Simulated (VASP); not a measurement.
Crystal: TiN.

```
CELL_PARAMETERS angstrom
0.00000 2.12332 2.12332
2.12332 0.00000 2.12332
2.12332 2.12332 0.00000
ATOMIC_POSITIONS crystal
Ti 0.00000 0.00000 0.00000
N 0.50000 0.50000 0.50000
```

Base run:

| Quantity | Value |
| --- | --- |
| Program | VASP 6.6.1 |
| Functional | PBE |
| Potentials or basis | VASP PAW PBE potentials, release 64 (Ti_sv, N) |
| Cutoff | 520 eV |
| k mesh | 20 × 20 × 20 |
| Occupations | gaussian, width 0.15 eV |
| Spin | collinear spin |
| Starting moments | [0.75, 0.0] μB |
| Fixed moment | 0.75 μB |

Its results: pressure 4.9 GPa; site moments Ti +0.58; N +0.03 μB.

Q: The run is repeated on the same cell with these changes: fixed moment from 0.75 μB to 0.875 μB; moments at the start from [0.75, 0.0] to [0.88, 0.0]. What comes out?

A: Pressure 6.6 GPa; site moments Ti +0.67; N +0.04 μB.

Caveats: the cell stands under pressure; the total moment is fixed, so each spin has its own Fermi level and the state may be an excited one.

Cost: of two timed runs behind this (PBE single point; inputs of 2 atoms), the shorter took 3.9 min of wall time and the longer 5.3 min, on one MPI rank of virtual AMD Turin. Launch command: `mpirun -np 1 vasp_std > vasp.out`. The hosts were shared with other jobs.
